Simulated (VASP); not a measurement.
A run of VASP 6.6.1 is set up as follows.

The input INCAR:

```
SYSTEM = N
ALGO = Normal
EDIFF = 1E-6
ENCUT = 520
GGA = PS
ISIF = 2
ISMEAR = -1
LASPH = .True.
LCHARG = .True.
LELF = .True.
LREAL = .False.
LVHAR = .True.
LWAVE = .False.
NBANDS = 30
NELM = 60
PREC = Accurate
SIGMA = 0.05
```

Contents of KPOINTS:

```
k-points
0
Gamma
  5 5 5
  0 0 0
```

Contents of POSCAR:

```
N
1.0
    5.8536134498      0.0000000000      0.0000000000
    0.0000000000      5.8536134498      0.0000000000
    0.0000000000      0.0000000000      5.8536134498
N
8
Direct
    0.0458611400      0.4541388600      0.5458611400
    0.4541388600      0.5458611400      0.0458611400
    0.5458611400      0.0458611400      0.4541388600
    0.9541388600      0.9541388600      0.9541388600
    0.9360985600      0.5639014400      0.4360985600
    0.5639014400      0.4360985600      0.9360985600
    0.4360985600      0.9360985600      0.5639014400
    0.0639014400      0.0639014400      0.0639014400
```

Potentials or basis: VASP PAW PBE potentials, release 64 (N).

The run is started by

```console
$ cat potpaw_PBE.64/N/POTCAR > POTCAR
$ mpirun -np 1 vasp_std > vasp.out
```

Question: Predict the pressure.

Answer: -0.3 GPa.

Question: Estimate the largest force.

Answer: 0.244 eV/Å.

Question: Estimate the band gap on the k mesh.

Answer: 7.34 eV (least direct gap 7.36 eV).

Forces in eV/Å, atoms in the order of the input:
```
N   -0.135  0.135 -0.135
N    0.135 -0.135 -0.135
N   -0.135 -0.135  0.135
N    0.135  0.135  0.135
N    0.141 -0.141  0.141
N   -0.141  0.141  0.141
N    0.141  0.141 -0.141
N   -0.141 -0.141 -0.141
```

Caveat: the standard files for N, O and F lose accuracy on very short bonds; this functional lacks dispersion, which holds the molecules together, so the pressure and a relaxed volume are unreliable; the PAW data sets were made with another functional, which shifts forces and pressure a little; an odd mesh through Γ misses points on the zone boundary, where band edges can lie.

Cost: the PBEsol single point behind this (8 atoms in its input) took 46 s of wall time on one MPI rank of AMD EPYC 9R45 (Zen 5). The host was shared with other jobs, which can slow a run.
